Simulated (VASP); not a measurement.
Write the native input for VASP 6.6.1 that does the following.

```yaml
Task: single point
Functional: r2SCAN
Potentials_or_basis: VASP PAW PBE potentials, release 64 (Cu, I)
Cutoff: 660 eV
k_mesh: 10 × 10 × 10
Occupations: gaussian, width 0.05 eV
Spin: no spin polarisation
Dipole_correction: no
Further_INCAR_settings: ALGO = Normal; EDIFF = 1e-06; NBANDS = 16
```

Crystal: CuI.

```xyz
2
Lattice="0.0000 3.0315 3.0315 3.0315 0.0000 3.0315 3.0315 3.0315 0.0000" Properties=species:S:1:pos:R:3 pbc="T T T"
Cu    4.5472    4.5472    4.5472
I     0.0000    0.0000    0.0000
```

One way to write it, as run:

POSCAR

```
CuI
1.0
    0.0000000000      3.0314995827      3.0314995827
    3.0314995827      0.0000000000      3.0314995827
    3.0314995827      3.0314995827      0.0000000000
Cu I
1 1
Direct
    0.7500000000      0.7500000000      0.7500000000
    0.0000000000      0.0000000000      0.0000000000
```

INCAR.step1

```
PREC     = Accurate       # precision mode
ENCUT    = 660            # plane-wave cutoff, eV
ISMEAR   = 0              # smearing method
SIGMA    = 0.05           # smearing width, eV
LREAL    = F              # projectors in reciprocal space
LASPH    = T              # aspherical terms in the spheres
NELM     = 120            # most SCF steps
NBANDS   = 16             # bands
GGA      = PE             # functional
ALGO     = Normal         # electronic algorithm
EDIFF    = 1E-5           # SCF threshold, eV
LWAVE    = T              # write WAVECAR
LCHARG   = F              # write CHGCAR
GGA_COMPAT= F
```

INCAR.step2

```
PREC     = Accurate       # precision mode
ENCUT    = 660            # plane-wave cutoff, eV
EDIFF    = 1E-6           # SCF threshold, eV
ISMEAR   = 0              # smearing method
SIGMA    = 0.05           # smearing width, eV
LREAL    = F              # projectors in reciprocal space
LASPH    = T              # aspherical terms in the spheres
NELM     = 120            # most SCF steps
ALGO     = Normal         # electronic algorithm
ISIF     = 2              # what is computed and relaxed
LWAVE    = F              # write WAVECAR
LCHARG   = F              # write CHGCAR
METAGGA  = R2SCAN         # meta-GGA
LMIXTAU  = T            
NBANDS   = 16             # bands
ISTART   = 1            
GGA_COMPAT= F
```

KPOINTS

```
regular mesh
0
Gamma
  10 10 10
```

Potentials or basis: VASP PAW PBE potentials, release 64 (Cu, I).

Run with:

```bash
$ cat potpaw_PBE.64/Cu/POTCAR potpaw_PBE.64/I/POTCAR > POTCAR
$ cp INCAR.step1 INCAR
$ mpirun -np 1 vasp_std > vasp.out
$ cp INCAR.step2 INCAR
$ mpirun -np 1 vasp_std > vasp.out
```

It gave:

```json
{
 "Pressure": "-0.9 GPa",
 "Band gap on the k mesh": "1.61 eV"
}
```

Caveat: the PAW data sets were made with another functional, which shifts forces and pressure a little; spin-orbit coupling is left out, which moves the levels of the heavy elements.

It took 5.6 min on 1 thread of Intel Xeon 8259CL, on a shared host, peak memory 0.25 GiB.
